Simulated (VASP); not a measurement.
# GaAs (F-43m) in VASP: further runs, part 2 of 2

VASP 6.6.1. The steps go on from the part before.

## (4) Single point, PBE

This run uses another cell than the first one, of 23.73 Å³/atom.

INCAR reads:

```
SYSTEM = GaAs
ALGO = Normal ; EDIFF = 1E-6
ENCUT = 500 ; GGA = PE
GGA_COMPAT = .FALSE. ; ISIF = 2
ISMEAR = 0 ; LASPH = .TRUE.
LCHARG = .FALSE. ; LREAL = .FALSE.
LWAVE = .FALSE. ; NBANDS = 16
NELM = 120 ; PREC = Accurate
SIGMA = 0.02
```

KPOINTS reads:

```
k-points
0
G
  12 12 12
  0 0 0
```

POSCAR reads:

```
GaAs
1.0
    0.0000000000      2.8737114797      2.8737114797
    2.8737114797      0.0000000000      2.8737114797
    2.8737114797      2.8737114797      0.0000000000
Ga As
1 1
Direct
    0.0000000000      0.0000000000      0.0000000000
    0.2500000000      0.2500000000      0.2500000000
```

Started as:

```console
$ cat potpaw_PBE.64/Ga_d/POTCAR potpaw_PBE.64/As/POTCAR > POTCAR
$ mpirun -np 1 vasp_std > vasp.out
```

Wall time 41 s (1 thread of Intel Xeon (Emerald Rapids), shared host); peak memory 0.2 GiB.

The run converged. Its results:

```yaml
Free_energy: -8.2762 eV
Pressure: 0.1 GPa
Band_gap_on_the_k_mesh: 0.16 eV
```

Levels at points of the mesh, in eV from the valence-band top:
```
           k point  band 7  band 8  band 9  band 10  band 11  band 12
(0.00, 0.00, 0.00)    0.00    0.00    0.00     0.16     3.72     3.72
(0.50, 0.00, 0.00)   -6.38   -1.07   -1.07     0.87     4.62     4.62
(0.50, 0.50, 0.00)   -6.59   -2.51   -2.51     1.55     1.68     9.78
```

Caveat: semilocal functionals underestimate gaps, and a narrow one can read as zero.

## (5) Single point, PBE (25.16 Å³/atom)

This run uses another cell than the first one, of 25.16 Å³/atom.

INCAR reads:

```
ALGO     = Normal         # electronic algorithm
EDIFF    = 1E-6           # SCF threshold, eV
ENCUT    = 500            # plane-wave cutoff, eV
GGA      = PE             # functional
GGA_COMPAT= False        
ISIF     = 2              # what is computed and relaxed
ISMEAR   = 0              # smearing method
LASPH    = True           # aspherical terms in the spheres
LCHARG   = False          # write CHGCAR
LREAL    = False          # projectors in reciprocal space
LWAVE    = False          # write WAVECAR
NBANDS   = 16             # bands
NELM     = 120            # most SCF steps
PREC     = Accurate       # precision mode
SIGMA    = 0.02           # smearing width, eV
```

KPOINTS reads:

```
k-points
0
Gamma
  12 12 12
```

POSCAR reads:

```
GaAs
1.0
    0.0000000000      2.9300730727      2.9300730727
    2.9300730727      0.0000000000      2.9300730727
    2.9300730727      2.9300730727      0.0000000000
Ga As
1 1
Direct
    0.0000000000      0.0000000000      0.0000000000
    0.2500000000      0.2500000000      0.2500000000
```

Started as:

```console
$ cat potpaw_PBE.64/Ga_d/POTCAR potpaw_PBE.64/As/POTCAR > POTCAR
$ mpirun -np 1 vasp_std > vasp.out
```

It took 37 s on 1 thread of Intel Xeon 8481C, shared host; peak memory 0.21 GiB.

It converged, with:

```yaml
Free_energy: -8.2493 eV
Pressure: -3.0 GPa
Band_gap_on_the_k_mesh: zero (filled and empty bands touch)
```

Levels at points of the mesh, in eV from the Fermi level:
```
           k point  band 6  band 7  band 8  band 9  band 10  band 11  band 12  band 13
(0.00, 0.00, 0.00)  -12.01   -0.26   -0.01   -0.01    -0.01     3.69     3.69     3.69
(0.50, 0.00, 0.00)  -10.56   -6.10   -0.99   -0.99     0.71     4.58     4.58     7.60
(0.50, 0.50, 0.00)   -9.96   -6.35   -2.33   -2.33     1.65     1.68     9.33     9.33
```

Caveat: semilocal functionals underestimate gaps, and a narrow one can read as zero.

## (6) Single point, PBE (24.44 Å³/atom)

This run uses another cell than the first one, of 24.44 Å³/atom.

INCAR reads:

```
PREC = Accurate ; ENCUT = 500
EDIFF = 1E-6 ; ISMEAR = 0
SIGMA = 0.02 ; LREAL = F
LASPH = T ; NELM = 120
ALGO = Normal ; ISIF = 2
LWAVE = F ; LCHARG = T
GGA = PE ; LELF = T
LVHAR = T ; NBANDS = 16
GGA_COMPAT = F
```

KPOINTS reads:

```
Automatic mesh
0
Gamma
  12 12 12
```

POSCAR reads:

```
GaAs
1.0
    0.0000000000      2.9021659191      2.9021659191
    2.9021659191      0.0000000000      2.9021659191
    2.9021659191      2.9021659191      0.0000000000
Ga As
1 1
Direct
    0.0000000000      0.0000000000      0.0000000000
    0.2500000000      0.2500000000      0.2500000000
```

Potentials or basis: VASP PAW PBE potentials, release 64 (Ga_d, As).

Started as:

```console
$ cat potpaw_PBE.64/Ga_d/POTCAR potpaw_PBE.64/As/POTCAR > POTCAR
$ mpirun -np 1 vasp_std > vasp.out
```

OUTCAR:

```text
PREC = Accurate
   ENCUT = 500
   EDIFF = 1E-6
   ISMEAR = 0
   LREAL = F
   LASPH = T
   NELM = 120
   ISIF = 2
   GGA = PE

 ion  position               nearest neighbor table
   1  0.000  0.000  0.000-   2 2.51   2 2.51   2 2.51   2 2.51
   2  0.250  0.250  0.250-   1 2.51   1 2.51   1 2.51   1 2.51

  LATTYP: Found a face centered cubic cell.
 ALAT       =     5.8043318382

  Lattice vectors:

 A1 = (   0.0000000000,   2.9021659191,   2.9021659191)
 A2 = (   2.9021659191,   0.0000000000,   2.9021659191)
 A3 = (   2.9021659191,   2.9021659191,   0.0000000000)

Analysis of symmetry for initial positions (statically):
=====================================================================
 Subroutine PRICEL returns:
 Original cell was already a primitive cell.

 Routine SETGRP: Setting up the symmetry group for a
 face centered cubic supercell.

 Subroutine GETGRP returns: Found 24 space group operations
 (whereof 24 operations were pure point group operations)
 out of a pool of 48 trial point group operations.

[... 156 lines left out ...]
  ---------------------------------------------------
  ext. energy  EPLUGINS =         0.00000000
  ---------------------------------------------------
  free energy    TOTEN  =        -8.26956477 eV

  energy without entropy =       -8.26954691  energy(sigma->0) =       -8.26955584

 E-fermi :   3.2268     XC(G=0):  -9.2382

 val. band max:        3.2207298305   @ k =   0.0000   0.0000   0.0000
 cond. band min:       4.0106103903   @ k =   0.5000   0.0000   0.0000
 fundamental gap:      0.7898805598
 Fermi energy:         3.2268211121

 k-point     1 :       0.0000    0.0000    0.0000
  band No.  band energies     occupation
      1     -11.4604      2.00000
      2     -11.4604      2.00000
      3     -11.4604      2.00000
      4     -11.3987      2.00000
      5     -11.3987      2.00000
      6      -8.9671      2.00000
[... 433 lines left out ...]
      3     -11.4401      2.00000
      4     -11.3991      2.00000
      5     -11.3965      2.00000
      6      -7.2696      2.00000
[... 8 lines left out ...]
     15      13.3373      0.00000
     16      14.0165      0.00000

 [... further k-points ...]
[... 5 lines left out ...]
  --------------------------------------------------------------------------------------
  -------------------------------------------------------------------------------------
  Total       -0.4804631     -0.4804631     -0.4804631      0.0000000     -0.0000000     -0.0000000
  in kB      -15.7461332    -15.7461332    -15.7461332      0.0000000     -0.0000000     -0.0000000
  external PRESSURE =     -15.7461332 kB  Pullay stress =       0.0000000 kB

 VOLUME and BASIS-vectors are now :
 -----------------------------------------------------------------------------
  energy-cutoff  :      500.00
  volume of cell :       48.89
      direct lattice vectors                 reciprocal lattice vectors
     0.000000000  2.902165919  2.902165919    -0.172285119  0.172285119  0.172285119
     2.902165919  0.000000000  2.902165919     0.172285119 -0.172285119  0.172285119
     2.902165919  2.902165919  0.000000000     0.172285119  0.172285119 -0.172285119

 POSITION                                       TOTAL-FORCE (eV/Angst)
 -----------------------------------------------------------------------------------
      0.00000      0.00000      0.00000        -0.000000     -0.000000     -0.000000
      1.45108      1.45108      1.45108         0.000000      0.000000      0.000000
 -----------------------------------------------------------------------------------
    total drift:                                0.000000      0.000000     -0.000000

  FREE ENERGIE OF THE ION-ELECTRON SYSTEM (eV)
  ---------------------------------------------------
  free  energy   TOTEN  =        -8.2695647692 eV

  energy  without entropy=       -8.2695469144  energy(sigma->0) =       -8.26955584
```

stdout:

```text
POSCAR found type information on POSCAR GaAs
 POSCAR found :  2 types and       2 ions
 scaLAPACK will be used
 LDA part: xc-table for (Slater+PW92), standard interpolation
 POSCAR, INCAR and KPOINTS ok, starting setup
 FFT: planning ... GRIDC
 FFT: planning ... GRID_SOFT
 FFT: planning ... GRID
 WAVECAR not read
 entering main loop
```

Run time: 38 s. Hardware: 1 thread of Intel Xeon 8481C, shared host; peak memory 0.2 GiB.

What came out:

```
Free energy            : -8.2696 eV
Pressure               : -1.6 GPa
Band gap on the k mesh : zero (filled and empty bands touch)
```

Levels at points of the mesh, in eV from the Fermi level:
| k point | band 7 | band 8 | band 9 | band 10 | band 11 | band 12 |
| --- | --- | --- | --- | --- | --- | --- |
| (0.00, 0.00, 0.00) | -0.06 | -0.01 | -0.01 | -0.01 | 3.70 | 3.70 |
| (0.50, 0.00, 0.00) | -6.24 | -1.03 | -1.03 | 0.78 | 4.60 | 4.60 |
| (0.50, 0.50, 0.00) | -6.47 | -2.42 | -2.42 | 1.60 | 1.68 | 9.54 |

Caveat: semilocal functionals underestimate gaps, and a narrow one can read as zero.

## (7) Summary

| cell | gap on the mesh (eV) | pressure (GPa) |
| --- | --- | --- |
| a = 3.981 Å, angles 60.0°, 2 atoms | 0.62 | 4.5 |
| a = 3.938 Å, angles 60.0°, 2 atoms | 0.87 | 7.3 |
| a = 4.064 Å, angles 60.0°, 2 atoms | 0.16 | 0.1 |
| a = 4.144 Å, angles 60.0°, 2 atoms | none | -3.0 |
| a = 4.104 Å, angles 60.0°, 2 atoms | none | -1.6 |

Alike in all rows: task single point; level PBE; potentials or basis VASP PAW PBE potentials, release 64 (Ga_d, As); no spin polarisation; k mesh 12 × 12 × 12; cutoff (eV) 500; smearing gaussian 0.02 eV.

Caveats: semilocal functionals underestimate gaps, and a narrow one can read as zero (at least some runs); the cell stands under pressure (at least some runs).

Total energies depend on the potentials used, so only differences within one code and one set of settings carry meaning.

## (8) Comparison with measurements

Step 4. Against the measured gap of GaAs, 1.412 eV (direct; 300 K; “Evidence of valence band perturbations in GaAsN/GaAs(001): A combined variable-angle spectroscopic ellipsometry and modulated photoreflectance investigation”, 2008, arxiv:0805.2212), the calculated 0.16 eV is off by -1.26 eV. So large a miss can be the level of theory's own, or it may mean another phase, state or a wrong row. 3 values of this kind are on record (1.412 to 1.51 eV); this one was drawn at random among those near their median, those with a stated uncertainty first. Spin-orbit coupling on As, Ga is left out. The value is that of PBE, without temperature or zero-point motion. Semilocal functionals fall short of measured gaps as a rule.

The gap in the log of VASP goes by the Fermi energy; the results here count the filled bands.